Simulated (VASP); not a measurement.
A run of VASP 6.6.1 is set up as follows.

File INCAR:

```
SYSTEM = Au
  PREC = Accurate
  ENCUT = 400
  EDIFF = 1E-8
  ISMEAR = -1
  SIGMA = 0.03
  LREAL = .False.
  LASPH = .True.
  NELM = 120
  ALGO = Normal
  ISIF = 2
  LWAVE = .False.
  LCHARG = .False.
  GGA = PS
  LEFG = .True.
  NBANDS = 12
  GGA_COMPAT = .False.
```

The input KPOINTS:

```
Automatic mesh
0
Gamma
  15 15 15
  0 0 0
```

POSCAR

```
Au
1.0
    0.0000000000      2.1130901008      2.1130901008
    2.1130901008      0.0000000000      2.1130901008
    2.1130901008      2.1130901008      0.0000000000
Au
1
Direct
    0.0000000000      0.0000000000      0.0000000000
```

Potentials or basis: VASP PAW PBE potentials, release 64 (Au).

Command:

```console
$ cat potpaw_PBE.64/Au/POTCAR > POTCAR
$ mpirun -np 1 vasp_std > vasp.out
```

Q: What does it give for the pressure?

A: -13.6 GPa.

Q: Estimate the band gap on the k mesh.

A: Zero (an odd number of electrons rules out a gap without spin polarisation).

Caveat: the cell stands under tension; the PAW data sets were made with another functional, which shifts forces and pressure a little; spin-orbit coupling is left out, which moves the levels of the heavy elements.

The VASP run behind this took 7.5 s on one MPI rank of Intel Xeon 6975P-C (Granite Rapids). The host was shared, so the time is rough.
